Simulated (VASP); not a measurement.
Runs of VASP 6.6.1 on Mg2B3. The structure is that of space group Pm-3m (No. 221), or close to it. The cells are those of the table. 

```csv
task,cell,k mesh,gap on the mesh (eV),pressure (GPa)
relaxation of cell and atoms,"relaxed from a = 4.295 Å, 5 atoms",10 × 10 × 10,none,0.0
single point,"a = 4.292 Å, 5 atoms",10 × 10 × 10,none,(a)
relaxation of cell and atoms,"relaxed from a = 4.039 Å, 5 atoms",4 × 4 × 4,none,-0.3
single point,"a = 4.295 Å, 5 atoms",4 × 4 × 4,none,0.2
```

Alike in all rows: level PBE; potentials or basis VASP PAW PBE potentials, release 64 (Mg, B); no spin polarisation; cutoff (eV) 600; smearing gaussian 0.1 eV.

Problem. Estimate the missing entries.

Solution. (a) 0.1.

Caveats: some runs use coarse meshes; an odd number of electrons without spin polarisation forces a metal; a magnetic or distorted state may lie lower; the relaxation stopped at its first step, so nothing moved (at least some runs).

A gap of «none» marks levels without a gap at the run's occupations.

Wall-clock times with 5 atoms in the input: PBE single point (2 runs), 23 to 56 s each; PBE cell relaxation (2 runs), 44 to 59 s each. They ran on one MPI rank of Intel Xeon 8259CL. The times give a sense of scale, and aren't a controlled comparison. The hosts were shared with other jobs.
